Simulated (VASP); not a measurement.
Here is a VASP 6.6.1 calculation.

File INCAR:

```
PREC = Accurate ; ENCUT = 400
EDIFF = 1E-6 ; ISMEAR = 0
SIGMA = 0.05 ; LREAL = F
LASPH = T ; NELM = 120
ALGO = Normal ; ISIF = 2
LWAVE = F ; LCHARG = F
LDIPOL = T ; IDIPOL = 3
DIPOL = 0.5 0.5 0.372 ; GGA = PE
IVDW = 12 ; NBANDS = 16
GGA_COMPAT = F ; NELMDL = -8
```

KPOINTS

```
Automatic mesh
0
Gamma
  9 9 1
```

POSCAR

```
AlAs
1.0
    4.0381638196      0.0000000000      0.0000000000
   -2.0190819098      3.4971524524      0.0000000000
    0.0000000000      0.0000000000     18.4172774201
Al As
2 2
Direct
    0.3333333333      0.6666666667      0.2692384220
    1.2222222222     -0.2222222222      0.4999260863
    0.6666666667      0.3333333333      0.2443357885
    0.8888888889      0.1111111111      0.4750234527
```

Potentials or basis: VASP PAW PBE potentials, release 64 (Al, As).

Command:

```console
$ cat potpaw_PBE.64/Al/POTCAR potpaw_PBE.64/As/POTCAR > POTCAR
$ mpirun -np 1 vasp_std > vasp.out
```

(1) Estimate the largest force.

(2) Predict the band gap on the k mesh.

(3) What does it give for the dispersion energy per atom?

Answers

(1) 0.125 eV/Å.

(2) 0.99 eV (least direct gap 1.12 eV).

(3) -0.177 eV.

Caveat: the cell differs from its parent crystal (layers slid over each other).

Cost: the PBE+D3(BJ) single point behind this (4 atoms in its input) took 96 s of wall time on one MPI rank of Intel Xeon 8481C. The host was shared with other jobs, which can slow a run.
